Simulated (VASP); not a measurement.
The system is Rh.

```
CELL_PARAMETERS angstrom
2.69174 0.00000 0.00000
-1.34587 2.33112 0.00000
0.00000 0.00000 8.79807
ATOMIC_POSITIONS crystal
Rh 0.00000 0.00000 0.00000
Rh 0.33333 0.66667 0.25000
Rh 0.00000 0.00000 0.50000
Rh 0.66667 0.33333 0.75000
```

This isn't the form of Rh at room conditions, which is fcc.

```yaml
Program: VASP 6.6.1
Task: relaxation of cell and atoms
Functional: PBEsol
Potentials_or_basis: VASP PAW PBE potentials, release 64 (Rh_pv)
Cutoff: 600 eV
k_mesh: 18 × 18 × 6
Occupations: gaussian, width 0.1 eV
Spin: no spin polarisation
```

At the start: pressure -5.8 GPa; volume 13.80 Å³/atom.

Where does the relaxation end?

Over 9 steps the energy falls by 5.3 meV/atom and the volume is 13.52 Å³/atom (-2.1 %); space group P6_3/mmc (No. 194, to 0.1 Å) before and after.

Step by step:
| step | energy change (eV) | largest force (eV/Å) | pressure (GPa) | volume (Å³) |
| --- | --- | --- | --- | --- |
| 1 | 0.0000 | 0.0000 | -5.84 | 55.21 |
| 2 | 0.1262 | 0.0000 | 17.91 | 51.28 |
| 3 | -0.0213 | 0.0000 | -0.12 | 54.09 |
| 4 | -0.0213 | 0.0000 | 0.00 | 54.07 |
| 5 | -0.0213 | 0.0000 | 0.13 | 54.04 |
| 6 | -0.0213 | 0.0000 | -0.24 | 54.12 |
| 7 | -0.0214 | 0.0000 | -0.09 | 54.09 |
| 8 | -0.0214 | 0.0000 | 0.11 | 54.05 |
| 9 | -0.0214 | 0.0000 | 0.01 | 54.07 |

Final structure:
```xyz
4
Lattice="2.6750 0.0000 0.0000 -1.3375 2.3167 0.0000 0.0000 0.0000 8.7246" Properties=species:S:1:pos:R:3 pbc="T T T"
Rh    0.0000    0.0000    0.0000
Rh    0.0000    1.5444    2.1811
Rh    0.0000    0.0000    4.3623
Rh    1.3375    0.7722    6.5434
```

Caveat: the highest band is partly filled, so the run has too few bands; the PAW data sets were made with another functional, which shifts forces and pressure a little.

Timing: the PBEsol cell relaxation behind this (4 atoms in its input) took 30 min (wall time) on one MPI rank of Intel Xeon Platinum 8375C (Ice Lake). Command: `mpirun -np 1 vasp_std > vasp.out`. The host was shared with other jobs, which can slow a run.
